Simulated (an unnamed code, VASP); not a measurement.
## One calculation of TiAl2, two programs

File INCAR:

```
SYSTEM = TiAl2
PREC     = Accurate       ! precision mode
ENCUT    = 520            ! plane-wave cutoff, eV
EDIFF    = 1E-6           ! SCF threshold, eV
ISMEAR   = 0              ! smearing method
SIGMA    = 0.1            ! smearing width, eV
LREAL    = .FALSE.        ! projectors in reciprocal space
LASPH    = .TRUE.         ! aspherical terms in the spheres
NELM     = 60             ! most SCF steps
ALGO     = Normal         ! electronic algorithm
ISIF     = 2              ! what is computed and relaxed
LWAVE    = .FALSE.        ! write WAVECAR
LCHARG   = .FALSE.        ! write CHGCAR
GGA      = PS             ! functional
NBANDS   = 27             ! bands
```

Contents of KPOINTS:

```
regular mesh
0
G
  2 2 2
  0 0 0
```

File POSCAR:

```
TiAl2
1.0
    1.9867915778     -5.9691929361      0.0021354797
    2.0411216255      5.9869778689      0.0550771964
    0.0582589234      0.0176473848      4.1238670175
Ti Al
2 4
Direct
    0.6530810729      0.3572978994      0.0026407882
    0.3501598926      0.6465156491      0.0070038384
    0.0092213345      0.0099272757      0.0186379063
    0.8202782781      0.1715917735      0.5079580568
    0.1578646697      0.8280382120      0.5059967050
    0.4933251039      0.4923950543      0.4865820119
```

Input for the unnamed code:

```yaml
crystal:
  lattice:
    - [1.9867915778, -5.9691929361, 0.0021354797]
    - [2.0411216255, 5.9869778689, 0.0550771964]
    - [0.0582589234, 0.0176473848, 4.1238670175]
  atoms:
    - { symbol: Ti, position: [0.6530810729, 0.3572978994, 0.0026407882] }
    - { symbol: Ti, position: [0.3501598926, 0.6465156491, 0.0070038384] }
    - { symbol: Al, position: [0.0092213345, 0.0099272757, 0.0186379063] }
    - { symbol: Al, position: [0.8202782781, 0.1715917735, 0.5079580568] }
    - { symbol: Al, position: [0.1578646697, 0.828038212, 0.505996705] }
    - { symbol: Al, position: [0.4933251039, 0.4923950543, 0.4865820119] }
basis:
  ecutwfc: 420
kpoints:
  mp_grid: { grid: [2, 2, 2] }
hamiltonian:
  xc: pbesol
scf:
  occupations: { method: gaussian, width: 0.1 }
output:
  forces: true
  stress: true
  eigenvalues: true
```

Change from the starting cell: kmesh displaced: [2, 2, 2] Gamma-centred.

Alike in both runs: task single point; functional PBEsol; k mesh 2 × 2 × 2; occupations gaussian, width 0.1 eV; no spin polarisation.

|  | VASP | unnamed code |
| --- | --- | --- |
| version | VASP 6.6.1 | unnamed code |
| potentials or method | VASP PAW PBE potentials, release 64 (Ti_sv, Al), cutoff 520 eV | scalar-relativistic, plane waves, PAW |
| valence electrons in the cell | 36 | 36 |

```csv
,VASP,unnamed code,unnamed code less VASP
gap on the k mesh at the Fermi level (eV),none,none,-
pressure (GPa),-4.8,-4.9,-0.10
"traceless stress, the component that is largest in VASP (GPa)",4.76,4.74,-0.016
rms of the force components (eV/Å),0.406,0.404,-0.0019
```

VASP's potentials were made for PBE, not for PBEsol. Atom by atom the forces differ by 0.003 eV/Å (rms over components). A gap of «none» marks a metal or a gap that the smearing closes. The functional is the same, so the differences come from potentials, cutoffs and numerics.

The k mesh is coarse, so the values compare programs but aren't converged.

Cost of the runs:

- unnamed code: 0.96 s of wall time on 1 thread of an Intel Xeon 6975P-C (Granite Rapids), started by `dft run input.yaml --threads 1 --pin off --max-ram 2560MiB --backend cpu --events-out ev --progress --plain --runs-dir out`.

Each time is that of a single run on a shared host, so it is rough. A time includes anything else that the run computed. The unnamed code was a development build. These times show the scale of the cost.
